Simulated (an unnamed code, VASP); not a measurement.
# Si16B: VASP beside the unnamed code

```xyz
17
Lattice="0.0000 5.4300 5.4300 5.4300 0.0000 5.4300 5.4300 5.4300 0.0000" Properties=species:S:1:pos:R:3 pbc="T T T"
Si    0.0334    0.0021    0.0328
Si    1.3707    1.3637    1.3636
Si    2.7048    2.6996   -0.0180
Si    4.0652    4.0340    1.3195
Si    2.7002   -0.0158    2.6986
Si    4.0502    1.3369    4.0534
Si    5.4612    2.7461    2.7172
Si    6.7989    4.0798    4.0765
Si   -0.0151    2.6960    2.6965
Si    1.3165    4.0317    4.0596
Si    2.7303    5.4452    2.7298
Si    4.0850    6.7980    4.0815
Si    2.7188    2.7511    5.4655
Si    4.0828    4.0845    6.7964
Si    5.4164    5.4153    5.4100
Si    6.7473    6.7777    6.7479
B     6.1102    8.8182    6.0992
```

Alike in both runs: functional PBE; k mesh 2 × 2 × 2; occupations fermi-dirac, width 0.05 eV; collinear spin.

The unnamed code relaxed the structure, and its values are those at the end. VASP's run is a single point on that final structure, the one shown.

|  | VASP | unnamed code |
| --- | --- | --- |
| version | VASP 6.6.1 | unnamed code |
| potentials or method | VASP PAW PBE potentials, release 64 (Si, B) | scalar-relativistic, plane waves, PAW |
| plane-wave cutoff (eV) | 520 | 420 |
| valence electrons in the cell | 67 | 67 |

|  | VASP | unnamed code | unnamed code less VASP |
| --- | --- | --- | --- |
| rms of the force components (eV/Å) | 0.008 | 0.008 | -0.0005 |
| net moment per atom (μB) | 0.00 | 0.00 | 0.000 |

The unnamed code's warnings: seeded moment not kept.

The k mesh is coarse, so the values compare programs but aren't converged.

How long it took:

|  | VASP | unnamed code |
| --- | --- | --- |
| wall time | not given | 57 s |
| run on | 1 core | 1 thread |
| processor | AMD EPYC 7R13 (Zen 3) | AMD EPYC 7R13 (Zen 3) |
| launch command | `mpirun -np 1 vasp_std > vasp.out` | `dft run input.yaml --threads 1 --pin off --max-ram 3072MiB --backend cpu --events-out ev --progress --plain --runs-dir out` |

Each time is that of a single run on a host shared with other jobs, which can slow it. The unnamed code's time covers its whole relaxation, of 4 steps. The unnamed code was a development build. These times show the scale of the cost.
